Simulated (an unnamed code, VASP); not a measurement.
**Y2Si: VASP beside the unnamed code**

```
Y Si
1.0
     0.00000    4.29529    4.29529
     4.29529    0.00000    4.29529
     4.29529    4.29529    0.00000
Y Si
4 2
Cartesian
  5.3691 5.3691 5.3691
  5.3691 3.2215 3.2215
  3.2215 3.2215 5.3691
  3.2215 5.3691 3.2215
  0.0000 0.0000 0.0000
  2.1476 2.1476 2.1476
```

Alike in both runs: functional PBE; k mesh 4 × 4 × 4; occupations gaussian, width 0.1 eV; no spin polarisation.

The unnamed code relaxed the structure, and its values are those at the end. VASP's run is a single point on that final structure, the one shown.

|  | VASP | unnamed code |
| --- | --- | --- |
| version | VASP 6.6.1 | unnamed code |
| potentials or method | VASP PAW PBE potentials, release 64 (Y_sv, Si) | scalar-relativistic, plane waves, PAW |
| plane-wave cutoff (eV) | 520 | 420 |
| valence electrons in the cell | 52 | 52 |

```csv
,VASP,unnamed code,unnamed code less VASP
gap on the k mesh at the Fermi level (eV),none,none,-
pressure (GPa),-0.3,-0.2,+0.06
```

A gap of «none» marks a metal or a gap that the smearing closes. The functional is the same, so the differences come from potentials, cutoffs and numerics.

Cost of the runs:

|  | VASP | unnamed code |
| --- | --- | --- |
| wall time | not given | 4.6 s |
| run on | 1 core | 1 thread |
| processor | Intel Xeon Platinum 8259CL (Skylake/Cascade Lake) | Intel Xeon 6975P-C (Granite Rapids) |
| launch command | `mpirun -np 1 vasp_std > vasp.out` | `dft run input.yaml --threads 1 --pin off --max-ram 2560MiB --backend cpu --events-out ev --progress --plain --runs-dir out` |

Each time is that of a single run on a shared host, so it is rough. The unnamed code's time covers its whole relaxation, of 3 steps. The unnamed code was a development build.
